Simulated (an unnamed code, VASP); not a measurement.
**One calculation of Ti, two programs**

```xyz
2
Lattice="2.9351 0.0000 0.0000 -1.4675 2.5419 0.0000 0.0000 0.0000 4.4761" Properties=species:S:1:pos:R:3 pbc="T T T"
Ti    0.0000    1.6946    1.1190
Ti    1.4675    0.8473    3.3571
```

Change from the starting cell: normal strain along x +0.0000, normal strain along z -0.0350.

Alike in both runs: task single point; functional r2SCAN; k mesh 18 × 18 × 10; no spin polarisation.

|  | VASP | unnamed code |
| --- | --- | --- |
| version | VASP 6.6.1 | unnamed code |
| potentials or method | VASP PAW PBE potentials, release 64 (Ti_sv) | scalar-relativistic, plane waves, PAW |
| plane-wave cutoff (eV) | 520 | 520 |
| occupations | methfessel-paxton of order 1, width 0.05 eV | cold, width 0.05 eV |
| valence electrons in the cell | 24 | 24 |

The unnamed code gave:

| Item | Value |
| --- | --- |
| gap on the k mesh at the Fermi level (eV) | none |
| pressure (GPa) | 4.5 |
| traceless stress, the component that is largest in VASP (GPa) | 3.17 |

Task: Which values does VASP return?

Result: gap on the k mesh at the Fermi level (eV): none; pressure (GPa): 4.9; traceless stress, the component that is largest in VASP (GPa): 3.25.

VASP's potentials were made for PBE, not for r2SCAN. A gap of «none» marks a metal or a gap that the smearing closes.

Time and hardware:

- unnamed code: 11 s of wall time on 1 thread of an Arm Neoverse V2, started by `dft run input.yaml --threads 1 --pin off --max-ram 2048MiB --backend cpu --events-out ev --progress --plain --runs-dir out`.

Each time is that of a single run on a shared host, so it is rough. A time includes anything else that the run computed. The unnamed code was a development build. These times show the scale of the cost.
